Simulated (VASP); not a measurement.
A run of VASP 6.6.1:

The input INCAR:

```
PREC = Accurate
ENCUT = 500
EDIFF = 1E-6
ISMEAR = 0
SIGMA = 0.2
LREAL = F
LASPH = T
NELM = 120
ALGO = Normal
ISIF = 2
LWAVE = F
LCHARG = T
GGA = PE
LELF = T
LVHAR = T
NBANDS = 38
GGA_COMPAT = F
```

Contents of KPOINTS:

```
Automatic mesh
0
Gamma
  4 4 4
```

File POSCAR:

```
Si4Ge3
1.0
    2.8521504146      1.6466898078      4.3930514813
   -2.8521504146      1.6466898078      4.3930514813
    0.0000000000     -3.2933796211      4.3930514793
Si Ge
4 3
Direct
    0.5000000000      0.5000000000      0.5000000000
    0.5000000000      0.5000000000      0.0000000000
    0.0000000000      0.5000000000      0.5000000000
    0.5000000000      0.0000000000      0.5000000000
    0.0000000000      0.0000000000      0.5000000000
    0.5000000000      0.0000000000      0.0000000000
    0.0000000000      0.5000000000      0.0000000000
```

Potentials or basis: VASP PAW PBE potentials, release 64 (Si, Ge_d).

The run is started by

```console
$ cat potpaw_PBE.64/Si/POTCAR potpaw_PBE.64/Ge_d/POTCAR > POTCAR
$ mpirun -np 1 vasp_std > vasp.out
```

Hardware: 1 thread of Intel Xeon 8481C (shared host).

**Question.** How long does it take, and how much memory?

**Answer.** Wall time 78 s on 1 thread of Intel Xeon 8481C (shared host), peak memory 0.25 GiB. Counts: scf iterations 13, k points 13.
